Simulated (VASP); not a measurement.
# Al2Au (Fm-3m) in VASP: relaxation of cell and atoms with r2SCAN

Aim: the relaxation of cell and atoms of Al2Au with r2SCAN.

All numbers are computed with VASP 6.6.1; they aren't measurements. Logs are shortened: lines on timing, memory, paths and dates and some standing lists are left out, and cuts for length are marked.

**1. The cell of the first run**

The structure is cubic, space group Fm-3m (No. 225). Conventional cell: a = 6.000 Å, b = 6.000 Å, c = 6.000 Å, α = 90.00°, β = 90.00°, γ = 90.00°. Al (site symmetry -43m) has 4 Au at 2.60 Å and 6 Al at 3.00 Å within 3.4 Å. Au (site symmetry m-3m) has 8 Al at 2.60 Å within 3.4 Å.

**2. Relaxation of cell and atoms, r2SCAN**

Input file POSCAR:

```
Al2Au
1.0
    0.0000000000      3.0000000000      3.0000000000
    3.0000000000      0.0000000000      3.0000000000
    3.0000000000      3.0000000000      0.0000000000
Al Au
2 1
Direct
    0.2500000000      0.2500000000      0.2500000000
    0.7500000000      0.7500000000      0.7500000000
    0.0000000000      0.0000000000      0.0000000000
```

Input file INCAR.step1:

```
SYSTEM = Al2Au
ALGO = Normal
EDIFF = 1E-5
EDIFFG = -0.005
ENCUT = 550
GGA = PE
GGA_COMPAT = .FALSE.
IBRION = 2
ISIF = 3
ISMEAR = 1
LASPH = .TRUE.
LCHARG = .FALSE.
LREAL = .FALSE.
LWAVE = .TRUE.
NELM = 120
NELMIN = 4
NSW = 100
PREC = Accurate
SIGMA = 0.05
```

Input file INCAR.step2:

```
SYSTEM = Al2Au
ALGO = Normal
EDIFF = 1E-7
EDIFFG = -0.02
ENCUT = 550
GGA_COMPAT = .FALSE.
IBRION = 2
ISIF = 3
ISMEAR = 1
ISTART = 1
LASPH = .TRUE.
LCHARG = .FALSE.
LMIXTAU = .TRUE.
LREAL = .FALSE.
LWAVE = .FALSE.
METAGGA = R2SCAN
NELM = 120
NELMIN = 4
NSW = 60
PREC = Accurate
SIGMA = 0.05
```

Input file KPOINTS:

```
k-points
0
G
  7 7 7
  0 0 0
```

Potentials or basis: VASP PAW PBE potentials, release 64 (Al, Au).

Launch:

```sh
cat potpaw_PBE.64/Al/POTCAR potpaw_PBE.64/Au/POTCAR > POTCAR
cp INCAR.step1 INCAR
mpirun -np 1 vasp_std > vasp.out
cp INCAR.step2 INCAR
mpirun -np 1 vasp_std > vasp.out
```

OUTCAR:

```text
SYSTEM = Al2Au
   EDIFF = 1E-7
   EDIFFG = -0.02
   ENCUT = 550
   IBRION = 2
   ISIF = 3
   ISMEAR = 1
   ISTART = 1
   LASPH = .TRUE.
   LREAL = .FALSE.
   METAGGA = R2SCAN
   NELM = 120
   NELMIN = 4
   NSW = 60
   PREC = Accurate

 ion  position               nearest neighbor table
   1  0.250  0.250  0.250-   3 2.60   3 2.60   3 2.60   3 2.60   2 3.00   2 3.00   2 3.00   2 3.00
                             2 3.00   2 3.00
   2  0.750  0.750  0.750-   3 2.60   3 2.60   3 2.60   3 2.60   1 3.00   1 3.00   1 3.00   1 3.00
                             1 3.00   1 3.00
   3  0.000  0.000  0.000-   2 2.60   2 2.60   2 2.60   1 2.60   2 2.60   1 2.60   1 2.60   1 2.60

  LATTYP: Found a face centered cubic cell.
 ALAT       =     6.0000000000

  Lattice vectors:

 A1 = (   0.0000000000,   3.0000000000,   3.0000000000)
 A2 = (   3.0000000000,   0.0000000000,   3.0000000000)
 A3 = (   3.0000000000,   3.0000000000,   0.0000000000)

Analysis of symmetry for initial positions (statically):
=====================================================================
 Subroutine PRICEL returns:
 Original cell was already a primitive cell.

 Routine SETGRP: Setting up the symmetry group for a
 face centered cubic supercell.

 Subroutine GETGRP returns: Found 48 space group operations
 (whereof 48 operations were pure point group operations)
 out of a pool of 48 trial point group operations.

The static configuration has the point symmetry O_h .

Analysis of symmetry for dynamics (positions and initial velocities):
=====================================================================
 Subroutine PRICEL returns:
 Original cell was already a primitive cell.

 Routine SETGRP: Setting up the symmetry group for a
 face centered cubic supercell.

 Subroutine GETGRP returns: Found 48 space group operations
 (whereof 48 operations were pure point group operations)
 out of a pool of 48 trial point group operations.

The dynamic configuration has the point symmetry O_h .

 Subroutine INISYM returns: Found 48 space group operations
 (whereof 48 operations are pure point group operations),
 and found     1 'primitive' translations

----------------------------------------------------------------------------------------

                                     Primitive cell

  volume of cell :      54.0000

  direct lattice vectors                    reciprocal lattice vectors
     0.000000000  3.000000000  3.000000000    -0.166666667  0.166666667  0.166666667
     3.000000000  0.000000000  3.000000000     0.166666667 -0.166666667  0.166666667
     3.000000000  3.000000000  0.000000000     0.166666667  0.166666667 -0.166666667

  length of vectors
     4.242640687  4.242640687  4.242640687     0.288675135  0.288675135  0.288675135

  position of ions in fractional coordinates (direct lattice)
     0.250000000  0.250000000  0.250000000
     0.750000000  0.750000000  0.750000000
     0.000000000  0.000000000  0.000000000

  ion indices of the primitive-cell ions
   primitive index   ion index
                 1           1
                 2           2
                 3           3

----------------------------------------------------------------------------------------

 KPOINTS: k-points

Automatic generation of k-mesh.
 Grid dimensions read from file:
 generate k-points for:    7    7    7

 Generating k-lattice:

  Cartesian coordinates                     Fractional coordinates (reciprocal lattice)
    -0.023809524  0.023809524  0.023809524     0.142857143  0.000000000  0.000000000
     0.023809524 -0.023809524  0.023809524     0.000000000  0.142857143  0.000000000
     0.023809524  0.023809524 -0.023809524     0.000000000  0.000000000  0.142857143

  Length of vectors
     0.041239305  0.041239305  0.041239305

  Shift w.r.t. Gamma in fractional coordinates (k-lattice)
     0.000000000  0.000000000  0.000000000

 Subroutine IBZKPT returns following result:
 ===========================================

 Found     20 irreducible k-points:

 Following reciprocal coordinates:
            Coordinates               Weight
  0.000000  0.000000  0.000000      1.000000
  0.142857  0.000000  0.000000      8.000000
  0.285714  0.000000  0.000000      8.000000
  0.428571  0.000000  0.000000      8.000000
  0.142857  0.142857  0.000000      6.000000
  0.285714  0.142857  0.000000     24.000000
[... 12 lines left out ...]
 -0.428571  0.428571  0.142857     24.000000
 -0.285714  0.428571  0.142857     24.000000
   k-points           NKPTS =     20   k-points in BZ     NKDIM =     20   number of bands    NBANDS=     12
   number of dos      NEDOS =    301   number of ions     NIONS =      3
   total plane-waves  NPLWV =  32768
   dimension x,y,z NGX =    32 NGY =   32 NGZ =   32
   dimension x,y,z NGXF=    64 NGYF=   64 NGZF=   64
   ions per type =               2   1
   NGX,Y,Z   is equivalent  to a cutoff of  12.54, 12.54, 12.54 a.u.
   NGXF,Y,Z  is equivalent  to a cutoff of  25.08, 25.08, 25.08 a.u.
 SYSTEM =  Al2Au
   PREC   = accura    normal or accurate (medium, high low for compatibility)
   ISTART =      1    job   : 0-new  1-cont  2-samecut
   ICHARG =      0    charge: 1-file 2-atom 10-const
   ISPIN  =      1    spin polarized calculation?
   LNONCOLLINEAR =      F non collinear calculations
   LSORBIT =      F    spin-orbit coupling
   LASPH  =      T    aspherical Exc in radial PAW
   ENCUT  =  550.0 eV  40.42 Ry    6.36 a.u.   8.11  8.11  8.11*2*pi/ulx,y,z
   NELM   =    120;   NELMIN=  4; NELMDL=  0     # of ELM steps
   EDIFF  = 0.1E-06   stopping-criterion for ELM
   LREAL  =      F    real-space projection
   EDIFFG = -.2E-01   stopping-criterion for IOM
   NSW    =     60    number of steps for IOM
   IBRION =      2    ionic relax: 0-MD 1-quasi-New 2-CG
   NFREE  =      1    steps in history (QN), initial steepest desc. (CG)
   ISIF   =      3    stress and relaxation
   ISYM   =      2    0-nonsym 1-usesym 2-fastsym
   POTIM  = 0.5000    time-step for ionic-motion
   TEBEG  =    0.0;   TEEND  =   0.0 temperature during run
   PSTRESS=    0.0 pullay stress
   NELECT =      17.0000    total number of electrons
   NUPDOWN=      -1.0000    fix difference up-down
   EMIN   =  10.00;   EMAX   =-10.00  energy-range for DOS
   EFERMI =   0.00;   METHOD = LEGACY
   ISMEAR =     1;   SIGMA  =   0.05  broadening in eV -4-tet -1-fermi 0-gaus
   EFERMI_NEDOS =   21; number of points for ismear=-14 and -15
   IALGO  =     38    algorithm
   IMIX   =      4    mixing-type and parameters
     AMIX     =   0.40;   BMIX     =  1.00
     AMIX_MAG =   1.60;   BMIX_MAG =  1.00
  volume/ion in A,a.u.               =      18.00       121.47
  Fermi-wavevector in a.u.,A,eV,Ry     =   1.113679  2.104547 16.875035  1.240280
  Thomas-Fermi vector in A             =   2.250266
   LORBIT       =      0    0 simple, 1 ext, 2 COOP (PROOUT), +10 PAW based schemes
   METAGGA = R2SCAN    functional components
   LHFCALC =     F    Hartree Fock is set to
   AEXX    =    0.0000 exact exchange contribution
   IVDW    =     0    specifies the selected vdW correction
   LEPSILON=     F    determine dielectric tensor
   LRPA    =     F    only Hartree local field effects (RPA)
 conjugate gradient relaxation of ions
 non-spin polarized calculation
 Methfessel and Paxton  Order N= 1 SIGMA  =   0.05
  energy-cutoff  :      550.00
  volume of cell :       54.00
 maximum number of plane-waves:      1600
   NGX = 17   NGY = 17   NGZ = 17

--------------------------------------- Ionic step        1  -------------------------------------------

 number of electron      17.0000001 magnetization

 Free energy of the ion-electron system (eV)
  ---------------------------------------------------
  ext. energy  EPLUGINS =         0.00000000
  ---------------------------------------------------
  free energy    TOTEN  =       -65.53748514 eV

  energy without entropy =      -65.53657601  energy(sigma->0) =      -65.53718209

------------------------ aborting loop because EDIFF is reached ----------------------------------------

  FORCE on cell =-STRESS in cart. coord.  units (eV):
  Direction    XX          YY          ZZ          XY          YZ          ZX
  --------------------------------------------------------------------------------------
  -------------------------------------------------------------------------------------
  Total        0.1130527      0.1130527      0.1130527     -0.0000000     -0.0000000      0.0000000
  in kB        3.3542669      3.3542669      3.3542669     -0.0000000     -0.0000000      0.0000000
  external PRESSURE =       3.3542669 kB  Pullay stress =       0.0000000 kB
[... 59 lines left out ...]
  energy  without entropy=      -65.5365178868  energy(sigma->0) =      -65.53713290

--------------------------------------- Ionic step        3  -------------------------------------------

 number of electron      17.0000001 magnetization

 Free energy of the ion-electron system (eV)
  ---------------------------------------------------
  ext. energy  EPLUGINS =         0.00000000
  ---------------------------------------------------
  free energy    TOTEN  =       -65.53761447 eV

  energy without entropy =      -65.53669908  energy(sigma->0) =      -65.53730934

 E-fermi :   7.6327     XC(G=0): -11.2601

 val. band max:        7.6292182898   @ k =  -0.4286   0.1429   0.0000
 cond. band min:       7.8178289670   @ k =   0.2857   0.1429   0.0000
 fundamental gap:      0.1886106772
 Fermi energy:         7.6327267420

 k-point     1 :       0.0000    0.0000    0.0000
  band No.  band energies     occupation
      1      -3.3951      2.00000
      2       0.7550      2.00000
      3       0.7550      2.00000
      4       0.7550      2.00000
      5       1.7549      2.00000
      6       1.7549      2.00000
      7      10.5670      0.00000
      8      10.7329      0.00000
      9      10.7329      0.00000
     10      10.7329      0.00000
     11      11.8587      0.00000
     12      11.8587      0.00000
[... 313 lines left out ...]
  FREE ENERGIE OF THE ION-ELECTRON SYSTEM (eV)
  ---------------------------------------------------
  free  energy   TOTEN  =       -65.5376144669 eV

  energy  without entropy=      -65.5366990849  energy(sigma->0) =      -65.53730934

 reached required accuracy - stopping structural energy minimisation
```

Wall time 2.5 min (1 thread of Intel Xeon 8481C, shared host); peak memory 0.21 GiB.

Results:

```yaml
Free_energy: -65.5376 eV
Relaxed_volume: 18.04 Å³/atom
Relaxed_cell: a = 4.246 Å, b = 4.246 Å, c = 4.246 Å, α = 60.00°, β = 60.00°, γ = 60.00°
Space_group_after_relaxing_to_0.1_Å: Fm-3m (No. 225)
Energy_gained_by_relaxing: 0.0 meV/atom
Ionic_steps: 3
Pressure_after_relaxing: 0.0 GPa
Band_gap_on_the_k_mesh: zero (an odd number of electrons rules out a gap without spin polarisation)
```

The path:
```
step  energy change (eV)  largest force (eV/Å)  pressure (GPa)  volume (Å³)
   1              0.0000                0.0000            0.34        54.00
   2              0.0000                0.0000           -0.32        54.30
   3             -0.0001                0.0000            0.04        54.13
```

Final structure:
```
CELL_PARAMETERS angstrom
0.00000 3.00240 3.00240
3.00240 0.00000 3.00240
3.00240 3.00240 0.00000
ATOMIC_POSITIONS crystal
Al 0.25000 0.25000 0.25000
Al 0.75000 0.75000 0.75000
Au 0.00000 0.00000 0.00000
```

Caveat: the PAW data sets were made with another functional, which shifts forces and pressure a little; spin-orbit coupling is left out, which moves the levels of the heavy elements.

The gap in the log of VASP goes by the Fermi energy; the results here count the filled bands.